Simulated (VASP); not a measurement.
Write the native input for VASP 6.6.1 that does the following.

| Property | Result |
| --- | --- |
| Task | single point |
| Functional | PBE |
| Potentials or basis | VASP PAW PBE potentials, release 64 (Te) |
| Cutoff | 520 eV |
| k mesh | 14 × 14 × 14 |
| Occupations | fermi-dirac, width 0.05 eV |
| Spin | no spin polarisation |
| Dipole correction | no |
| Further INCAR settings | ALGO = Normal; EDIFF = 1e-06; NBANDS = 9 |

The structure of Te lies in POSCAR:

```
Te
1.0
    0.0000000000      2.4170804638      2.4170804638
    2.4170804638      0.0000000000      2.4170804638
    2.4170804638      2.4170804638      0.0000000000
Te
1
Direct
    0.0000000000      0.0000000000      0.0000000000
```

This isn't the form of Te at room conditions, which is trigonal, of chains.

These files were run (other wordings do the same):

INCAR

```
PREC = Accurate ; ENCUT = 520
EDIFF = 1E-6 ; ISMEAR = -1
SIGMA = 0.05 ; LREAL = False
LASPH = True ; NELM = 80
ALGO = Normal ; ISIF = 2
LWAVE = False ; LCHARG = True
GGA = PE ; LELF = True
LVHAR = True ; NBANDS = 9
```

KPOINTS

```
regular mesh
0
Gamma
  14 14 14
```

Potentials or basis: VASP PAW PBE potentials, release 64 (Te).

Launch:

```console
$ cat potpaw_PBE.64/Te/POTCAR > POTCAR
$ mpirun -np 1 vasp_std > vasp.out
```

It gave:

```
Pressure               : -0.1 GPa
Band gap on the k mesh : zero (bands 3 and 4 overlap by 5.10 eV)
```

Caveat: spin-orbit coupling is left out, which moves the levels of the heavy elements.

Wall time 44 s on 1 thread of Intel Xeon 8259CL, on a shared host, peak memory 0.17 GiB.
